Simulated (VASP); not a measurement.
# GeSO in VASP: further runs

Runs on GeSO. Level: HSE06. Tasks: single point.

Program: VASP 6.6.1. These are calculated values, not measurements. Logs are shortened: lines on timing, memory, paths and dates and some standing lists are left out, and cuts for length are marked.

## 1. The cell of the first run

The cell holds a slab with vacuum, 3 atoms: a = 3.148 Å, b = 3.148 Å, c = 28.653 Å, α = 90.00°, β = 90.00°, γ = 120.00°.

## 2. Single point, HSE06

Input file POSCAR:

```
GeSO
1.0
    3.1480287836      0.0000000000      0.0000000000
   -1.5740143918      2.7262728984      0.0000000000
    0.0000000000      0.0000000000     28.6526853976
Ge O S
1 1 1
Direct
    0.0000000000      0.0000000000      0.3201174411
    0.3333333333      0.6666666667      0.3513245460
    0.6666666667      0.3333333333      0.2708780652
```

Input file INCAR.step1:

```
PREC = Accurate ; ENCUT = 520
EDIFF = 1E-5 ; ISMEAR = -1
SIGMA = 0.02 ; LREAL = F
LASPH = T ; NELM = 60
ALGO = Normal ; ISIF = 2
LWAVE = T ; LCHARG = F
LDIPOL = T ; IDIPOL = 3
DIPOL = 0.5 0.5 0.314 ; NBANDS = 20
GGA = PE
```

Input file INCAR.step2:

```
PREC = Accurate ; ENCUT = 520
EDIFF = 1E-6 ; ISMEAR = -1
SIGMA = 0.02 ; LREAL = F
LASPH = T ; NELM = 60
ALGO = Normal ; ISIF = 2
LWAVE = F ; LCHARG = F
LDIPOL = T ; IDIPOL = 3
DIPOL = 0.5 0.5 0.314 ; GGA = PE
LHFCALC = T ; HFSCREEN = 0.2079
PRECFOCK = Normal ; NBANDS = 20
ISTART = 1
```

Input file KPOINTS:

```
regular mesh
0
Gamma
  6 6 1
```

Potentials or basis: VASP PAW PBE potentials, release 64 (Ge_d, O, S).

Launch:

```console
$ cat potpaw_PBE.64/Ge_d/POTCAR potpaw_PBE.64/O/POTCAR potpaw_PBE.64/S/POTCAR > POTCAR
$ cp INCAR.step1 INCAR
$ mpirun -np 1 vasp_std > vasp.out
$ cp INCAR.step2 INCAR
$ mpirun -np 1 vasp_std > vasp.out
```

OUTCAR:

```text
PREC = Accurate
   ENCUT = 520
   EDIFF = 1E-6
   ISMEAR = -1
   LREAL = F
   LASPH = T
   NELM = 60
   ISIF = 2
   GGA = PE
   LHFCALC = T
   HFSCREEN = 0.2079
   PRECFOCK = Normal
   ISTART = 1

 ion  position               nearest neighbor table
   1  0.000  0.000  0.320-   2 2.03   2 2.03   2 2.03   3 2.30   3 2.30   3 2.30
   2  0.333  0.667  0.351-   1 2.03   1 2.03   1 2.03
   3  0.667  0.333  0.271-   1 2.30   1 2.30   1 2.30

  LATTYP: Found a hexagonal cell.
 ALAT       =     3.1480287836
 C/A-ratio  =     9.1017863454

  Lattice vectors:

 A1 = (   3.1480287836,   0.0000000000,   0.0000000000)
 A2 = (  -1.5740143918,   2.7262728984,   0.0000000000)
 A3 = (   0.0000000000,   0.0000000000,  28.6526853976)

Analysis of symmetry for initial positions (statically):
=====================================================================
 Subroutine PRICEL returns:
 Original cell was already a primitive cell.

 Routine SETGRP: Setting up the symmetry group for a
 hexagonal supercell.

 Subroutine GETGRP returns: Found  6 space group operations
 (whereof  6 operations were pure point group operations)
 out of a pool of 24 trial point group operations.

The static configuration has the point symmetry C_3v.

Analysis of symmetry for dynamics (positions and initial velocities):
=====================================================================
 Subroutine PRICEL returns:
 Original cell was already a primitive cell.

 Routine SETGRP: Setting up the symmetry group for a
 hexagonal supercell.

 Subroutine GETGRP returns: Found  6 space group operations
 (whereof  6 operations were pure point group operations)
 out of a pool of 24 trial point group operations.

The dynamic configuration has the point symmetry C_3v.

 Subroutine INISYM returns: Found  6 space group operations
 (whereof  6 operations are pure point group operations),
 and found     1 'primitive' translations

----------------------------------------------------------------------------------------

                                     Primitive cell

  volume of cell :     245.9084

  direct lattice vectors                    reciprocal lattice vectors
     3.148028784  0.000000000  0.000000000     0.317659103  0.183400569  0.000000000
    -1.574014392  2.726272898  0.000000000     0.000000000  0.366801137  0.000000000
     0.000000000  0.000000000 28.652685398     0.000000000  0.000000000  0.034900743

  length of vectors
     3.148028784  3.148028784 28.652685398     0.366801137  0.366801137  0.034900743

  position of ions in fractional coordinates (direct lattice)
     0.000000000  0.000000000  0.320117441
     0.333333333  0.666666667  0.351324546
     0.666666667  0.333333333  0.270878065

  ion indices of the primitive-cell ions
   primitive index   ion index
                 1           1
                 2           2
                 3           3

----------------------------------------------------------------------------------------

 KPOINTS: regular mesh

Automatic generation of k-mesh.
 Grid dimensions read from file:
 generate k-points for:    6    6    1

 Generating k-lattice:

  Cartesian coordinates                     Fractional coordinates (reciprocal lattice)
     0.052943184  0.030566761  0.000000000     0.166666667  0.000000000  0.000000000
     0.000000000  0.061133523  0.000000000     0.000000000  0.166666667  0.000000000
     0.000000000  0.000000000  0.034900743     0.000000000  0.000000000  1.000000000

  Length of vectors
     0.061133523  0.061133523  0.034900743

  Shift w.r.t. Gamma in fractional coordinates (k-lattice)
     0.000000000  0.000000000  0.000000000

 Subroutine IBZKPT returns following result:
 ===========================================

 Found      7 irreducible k-points:

 Following reciprocal coordinates:
            Coordinates               Weight
  0.000000  0.000000  0.000000      1.000000
  0.166667  0.000000  0.000000      6.000000
  0.333333  0.000000  0.000000      6.000000
  0.500000  0.000000  0.000000      3.000000
  0.166667  0.166667  0.000000      6.000000
  0.333333  0.166667  0.000000     12.000000
  0.333333  0.333333  0.000000      2.000000
   k-points           NKPTS =      7   k-points in BZ     NKDIM =     36   number of bands    NBANDS=     20
   number of dos      NEDOS =    301   number of ions     NIONS =      3
   total plane-waves  NPLWV = 124416
   dimension x,y,z NGX =    24 NGY =   24 NGZ =  216
   dimension x,y,z NGXF=    48 NGYF=   48 NGZF=  432
   ions per type =               1   1   1
   NGX,Y,Z   is equivalent  to a cutoff of  12.67, 12.67, 12.53 a.u.
   NGXF,Y,Z  is equivalent  to a cutoff of  25.35, 25.35, 25.07 a.u.
 SYSTEM =  unknown system
   PREC   = accura    normal or accurate (medium, high low for compatibility)
   ISTART =      1    job   : 0-new  1-cont  2-samecut
   ICHARG =      0    charge: 1-file 2-atom 10-const
   ISPIN  =      1    spin polarized calculation?
   LNONCOLLINEAR =      F non collinear calculations
   LSORBIT =      F    spin-orbit coupling
   LASPH  =      T    aspherical Exc in radial PAW
   ENCUT  =  520.0 eV  38.22 Ry    6.18 a.u.   5.85  5.85 53.28*2*pi/ulx,y,z
   NELM   =     60;   NELMIN=  2; NELMDL=  0     # of ELM steps
   EDIFF  = 0.1E-05   stopping-criterion for ELM
   LREAL  =      F    real-space projection
   EDIFFG = 0.1E-04   stopping-criterion for IOM
   NSW    =      0    number of steps for IOM
   IBRION =     -1    ionic relax: 0-MD 1-quasi-New 2-CG
   NFREE  =      0    steps in history (QN), initial steepest desc. (CG)
   ISIF   =      2    stress and relaxation
   ISYM   =      3    0-nonsym 1-usesym 2-fastsym
   POTIM  = 0.5000    time-step for ionic-motion
   TEBEG  =    0.0;   TEEND  =   0.0 temperature during run
   PSTRESS=    0.0 pullay stress
   NELECT =      26.0000    total number of electrons
   NUPDOWN=      -1.0000    fix difference up-down
   EMIN   =  10.00;   EMAX   =-10.00  energy-range for DOS
   EFERMI =   0.00;   METHOD = LEGACY
   ISMEAR =    -1;   SIGMA  =   0.02  broadening in eV -4-tet -1-fermi 0-gaus
   EFERMI_NEDOS =   21; number of points for ismear=-14 and -15
   IALGO  =     38    algorithm
   IMIX   =      1    mixing-type and parameters
     AMIX     =   0.40;   BMIX     =  1.00
     AMIX_MAG =   1.60;   BMIX_MAG =  1.00
  volume/ion in A,a.u.               =      81.97       553.16
  Fermi-wavevector in a.u.,A,eV,Ry     =   0.774120  1.462874  8.153447  0.599261
  Thomas-Fermi vector in A             =   1.876109
   LORBIT       =      0    0 simple, 1 ext, 2 COOP (PROOUT), +10 PAW based schemes
   GGA     = PE    functional components
   LHFCALC =     T    Hartree Fock is set to
   PRECFOCK=normal    Normal, Fast or Accurate (Low or Medium for compatibility)
   ENCUT4O =  -1.0   cutoff for four orbital integrals eV
   NKREDX  =     1    reduce k-point grid by
   NKREDY  =     1    reduce k-point grid by
   NKREDZ  =     1    reduce k-point grid by
   AEXX    =    0.2500 exact exchange contribution
   HFSCREEN=    0.2079 screening length (either q_TF or 0.3 A-1)
   HFSCREENC=   0.2079 screening length for correlation (either q_TF or 0.3 A-1)
   ENCUTFOCK=  -1.0 apply spherical cutoff to Coloumb kernel
   IVDW    =     0    specifies the selected vdW correction
   LEPSILON=     F    determine dielectric tensor
   LRPA    =     F    only Hartree local field effects (RPA)
 non-spin polarized calculation
  energy-cutoff  :      520.00
  volume of cell :      245.91
 maximum number of plane-waves:      6648
 NGX is ok and might be reduce to    24
  NGX = 18; NGY = 18; NGZ =168

 number of electron      26.0000003 magnetization

 dipolmoment           0.000000      0.000000      0.032607 electrons x Angstroem

 Free energy of the ion-electron system (eV)
  ---------------------------------------------------
  ext. energy  EPLUGINS =         0.00000000
  ---------------------------------------------------
  free energy    TOTEN  =       -19.33963015 eV

  energy without entropy =      -19.33963015  energy(sigma->0) =      -19.33963015

 E-fermi :  -4.0071     XC(G=0):  -1.8156

 val. band max:       -4.5419689894   @ k =   0.0000   0.0000   0.0000
 cond. band min:      -2.9291661295   @ k =   0.0000   0.0000   0.0000
 fundamental gap:      1.6128028600
 Fermi energy:        -4.0070609260

 k-point     1 :       0.0000    0.0000    0.0000
  band No.  band energies     occupation
      1     -32.9300      2.00000
      2     -32.9300      2.00000
      3     -32.9046      2.00000
      4     -32.8462      2.00000
      5     -32.8462      2.00000
      6     -26.4586      2.00000
      7     -20.7867      2.00000
      8     -11.7087      2.00000
      9      -8.5399      2.00000
     10      -8.5399      2.00000
     11      -7.3025      2.00000
     12      -4.5420      2.00000
     13      -4.5420      2.00000
     14      -2.9292      0.00000
     15       1.4338      0.00000
     16       1.8907      0.00000
     17       2.0273      0.00000
     18       2.2708      0.00000
     19       2.5957      0.00000
     20       2.9790      0.00000

 k-point     2 :       0.1667    0.0000    0.0000
  band No.  band energies     occupation
      1     -32.9592      2.00000
      2     -32.9225      2.00000
      3     -32.8887      2.00000
      4     -32.8509      2.00000
      5     -32.8401      2.00000
      6     -26.1847      2.00000
      7     -20.3856      2.00000
      8     -11.8888      2.00000
      9      -9.7353      2.00000
     10      -8.9341      2.00000
     11      -7.0301      2.00000
     12      -6.7158      2.00000
     13      -4.9331      2.00000
     14      -1.7707      0.00000
     15       1.1982      0.00000
     16       1.9874      0.00000
     17       2.5367      0.00000
     18       2.8599      0.00000
     19       3.1189      0.00000
     20       3.6160      0.00000

 k-point     3 :       0.3333    0.0000    0.0000
  band No.  band energies     occupation
      1     -33.0120      2.00000
      2     -32.9142      2.00000
      3     -32.8767      2.00000
      4     -32.8467      2.00000
      5     -32.8208      2.00000
      6     -25.5554      2.00000
      7     -19.3627      2.00000
      8     -13.3960      2.00000
      9     -10.9503      2.00000
     10      -9.6322      2.00000
     11      -8.6127      2.00000
     12      -6.7721      2.00000
     13      -5.5381      2.00000
     14      -1.8090      0.00000
     15       1.2636      0.00000
     16       2.8327      0.00000
     17       4.0237      0.00000
     18       4.2592      0.00000
     19       4.5149      0.00000
     20       4.7364      0.00000

 k-point     4 :       0.5000    0.0000    0.0000
  band No.  band energies     occupation
      1     -33.0378      2.00000
      2     -32.9128      2.00000
      3     -32.8799      2.00000
      4     -32.8363      2.00000
      5     -32.8083      2.00000
      6     -25.1858      2.00000
      7     -18.6120      2.00000
      8     -14.5237      2.00000
      9     -11.8912      2.00000
     10      -9.9452      2.00000
     11      -8.5169      2.00000
     12      -6.6918      2.00000
     13      -5.7884      2.00000
     14      -2.6044      0.00000
     15       1.6526      0.00000
     16       3.1339      0.00000
     17       4.2087      0.00000
     18       4.8380      0.00000
     19       6.1470      0.00000
     20       6.5434      0.00000

 k-point     5 :       0.1667    0.1667    0.0000
  band No.  band energies     occupation
      1     -32.9902      2.00000
      2     -32.9240      2.00000
      3     -32.8716      2.00000
      4     -32.8559      2.00000
      5     -32.8268      2.00000
      6     -25.7263      2.00000
      7     -19.6583      2.00000
      8     -12.7441      2.00000
      9     -10.5313      2.00000
     10      -9.9837      2.00000
     11      -7.9044      2.00000
     12      -6.9060      2.00000
     13      -6.0774      2.00000
     14      -0.9659      0.00000
     15       1.5958      0.00000
     16       2.7674      0.00000
     17       3.5720      0.00000
     18       3.9541      0.00000
     19       3.9617      0.00000
     20       4.2981      0.00000

 k-point     6 :       0.3333    0.1667    0.0000
  band No.  band energies     occupation
      1     -33.0182      2.00000
      2     -32.9283      2.00000
      3     -32.8681      2.00000
      4     -32.8438      2.00000
      5     -32.8179      2.00000
      6     -25.1947      2.00000
      7     -18.5985      2.00000
      8     -14.2911      2.00000
      9     -11.5463      2.00000
     10     -10.4761      2.00000
     11      -8.8410      2.00000
     12      -6.9728      2.00000
     13      -6.3927      2.00000
     14      -1.3587      0.00000
     15       2.8333      0.00000
     16       3.3716      0.00000
     17       4.0974      0.00000
     18       4.7197      0.00000
     19       5.6559      0.00000
     20       5.8852      0.00000

 k-point     7 :       0.3333    0.3333    0.0000
  band No.  band energies     occupation
      1     -33.0048      2.00000
      2     -32.9492      2.00000
      3     -32.8478      2.00000
      4     -32.8443      2.00000
      5     -32.8341      2.00000
      6     -25.0053      2.00000
      7     -18.0000      2.00000
      8     -14.9575      2.00000
      9     -11.2788      2.00000
     10     -10.7868      2.00000
     11     -10.1446      2.00000
     12      -7.2186      2.00000
     13      -6.3114      2.00000
     14      -0.8007      0.00000
     15       2.3789      0.00000
     16       3.8445      0.00000
     17       4.8061      0.00000
     18       7.0438      0.00000
     19       7.4536      0.00000
     20       7.6910      0.00000

------------------------ aborting loop because EDIFF is reached ----------------------------------------

 vacuum level on the upper side and lower side of the slab       (xc-potential included)         0.336        -0.339

  FORCE on cell =-STRESS in cart. coord.  units (eV):
  Direction    XX          YY          ZZ          XY          YZ          ZX
  --------------------------------------------------------------------------------------
  -------------------------------------------------------------------------------------
  Total        0.0155202      0.0155202     -0.0578573     -0.0000000      0.0000000      0.0000000
  in kB        0.1011191      0.1011191     -0.3769602     -0.0000000      0.0000000      0.0000000
  external PRESSURE =      -0.0582407 kB  Pullay stress =       0.0000000 kB

 VOLUME and BASIS-vectors are now :
 -----------------------------------------------------------------------------
  energy-cutoff  :      520.00
  volume of cell :      245.91
      direct lattice vectors                 reciprocal lattice vectors
     3.148028784  0.000000000  0.000000000     0.317659103  0.183400569  0.000000000
    -1.574014392  2.726272898  0.000000000     0.000000000  0.366801137  0.000000000
     0.000000000  0.000000000 28.652685398     0.000000000  0.000000000  0.034900743

 POSITION                                       TOTAL-FORCE (eV/Angst)
 -----------------------------------------------------------------------------------
      0.00000      0.00000      9.17222         0.000000      0.000000     -0.076011
     -0.00000      1.81752     10.06639         0.000000     -0.000000      0.027303
      1.57401      0.90876      7.76138        -0.000000     -0.000000      0.048708
 -----------------------------------------------------------------------------------
    total drift:                               -0.000004      0.000003      0.000412

  FREE ENERGIE OF THE ION-ELECTRON SYSTEM (eV)
  ---------------------------------------------------
  free  energy   TOTEN  =       -19.3396301548 eV

  energy  without entropy=      -19.3396301548  energy(sigma->0) =      -19.33963015

 vacuum level on the upper side and lower side of the slab         2.365         1.678
```

It took 35 min on 1 thread of Intel Xeon 8259CL, shared host; peak memory 0.52 GiB.

What came out:

- Free energy: -19.3396 eV
- Largest force: 0.076 eV/Å
- Band gap on the k mesh: 1.61 eV

Forces in eV/Å, atoms in the order of the input:
```
Ge   0.000  0.000 -0.076
O    0.000  0.000  0.027
S    0.000  0.000  0.049
```

Caveat: the PAW data sets were made with another functional, which shifts forces and pressure a little.

## 3. Single point, HSE06

This run uses another cell than the first one.

Input file POSCAR:

```
GeSO
1.0
    3.1581354640      0.0000000000      0.0000000000
   -1.5790677320      2.7350255404      0.0000000000
    0.0000000000      0.0000000000     28.6526853976
Ge O S
1 1 1
Direct
    0.0000000000      0.0000000000      0.3200238476
    0.3333333333      0.6666666667      0.3516694159
    0.6666666667      0.3333333333      0.2706267887
```

Input file INCAR.step1:

```
SYSTEM = GeSO
PREC     = Accurate       ! precision mode
ENCUT    = 520            ! plane-wave cutoff, eV
EDIFF    = 1E-5           ! SCF threshold, eV
ISMEAR   = 0              ! smearing method
SIGMA    = 0.01           ! smearing width, eV
LREAL    = .FALSE.        ! projectors in reciprocal space
LASPH    = .TRUE.         ! aspherical terms in the spheres
NELM     = 80             ! most SCF steps
ALGO     = Normal         ! electronic algorithm
ISIF     = 2              ! what is computed and relaxed
LWAVE    = .TRUE.         ! write WAVECAR
LDIPOL   = .TRUE.       
IDIPOL   = 3            
DIPOL    = 0.5 0.5 0.314
NBANDS   = 20             ! bands
GGA      = PE             ! functional
```

Input file INCAR.step2:

```
SYSTEM = GeSO
PREC     = Accurate       ! precision mode
ENCUT    = 520            ! plane-wave cutoff, eV
EDIFF    = 1E-7           ! SCF threshold, eV
ISMEAR   = 0              ! smearing method
SIGMA    = 0.01           ! smearing width, eV
LREAL    = .FALSE.        ! projectors in reciprocal space
LASPH    = .TRUE.         ! aspherical terms in the spheres
NELM     = 80             ! most SCF steps
ALGO     = Normal         ! electronic algorithm
ISIF     = 2              ! what is computed and relaxed
LWAVE    = .FALSE.        ! write WAVECAR
LCHARG   = .TRUE.         ! write CHGCAR
LDIPOL   = .TRUE.       
IDIPOL   = 3            
DIPOL    = 0.5 0.5 0.314
GGA      = PE             ! functional
LHFCALC  = .TRUE.         ! exact exchange
HFSCREEN = 0.2079         ! screening, 1/A
PRECFOCK = Normal       
LELF     = .TRUE.         ! ELF
LVHAR    = .TRUE.       
LVACPOTAV= .TRUE.       
NBANDS   = 20             ! bands
ISTART   = 1
```

Input file KPOINTS:

```
Automatic mesh
0
G
  6 6 1
  0 0 0
```

Potentials or basis: VASP PAW PBE potentials, release 64 (Ge_d, O, S).

Launch:

```console
$ cat potpaw_PBE.64/Ge_d/POTCAR potpaw_PBE.64/O/POTCAR potpaw_PBE.64/S/POTCAR > POTCAR
$ cp INCAR.step1 INCAR
$ mpirun -np 1 vasp_std > vasp.out
$ cp INCAR.step2 INCAR
$ mpirun -np 1 vasp_std > vasp.out
```

Run time: 46 min. Hardware: 1 thread of Intel Xeon Platinum 8375C at 2.90GHz (Ice Lake), shared host; peak memory 0.5 GiB.

It converged, with:

| Quantity | Value |
| --- | --- |
| Free energy | -19.3366 eV |
| Largest force | 0.208 eV/Å |
| Band gap on the k mesh | 1.61 eV |

Forces on the atoms (eV/Å):
```
Ge   0.000  0.000  0.010
O    0.000  0.000 -0.208
S    0.000  0.000  0.199
```

Levels at points of the mesh, in eV from the valence-band top:
```
           k point  band 9  band 10  band 11  band 12  band 13  band 14  band 15  band 16  band 17  band 18
(0.00, 0.00, 0.00)   -3.87    -3.87    -2.68     0.00     0.00     1.61     5.92     6.37     6.56     6.91
(0.50, 0.00, 0.00)   -7.24    -5.26    -3.91    -2.11    -1.23     1.92     6.18     7.69     8.70     9.31
```

Caveat: the PAW data sets were made with another functional, which shifts forces and pressure a little.
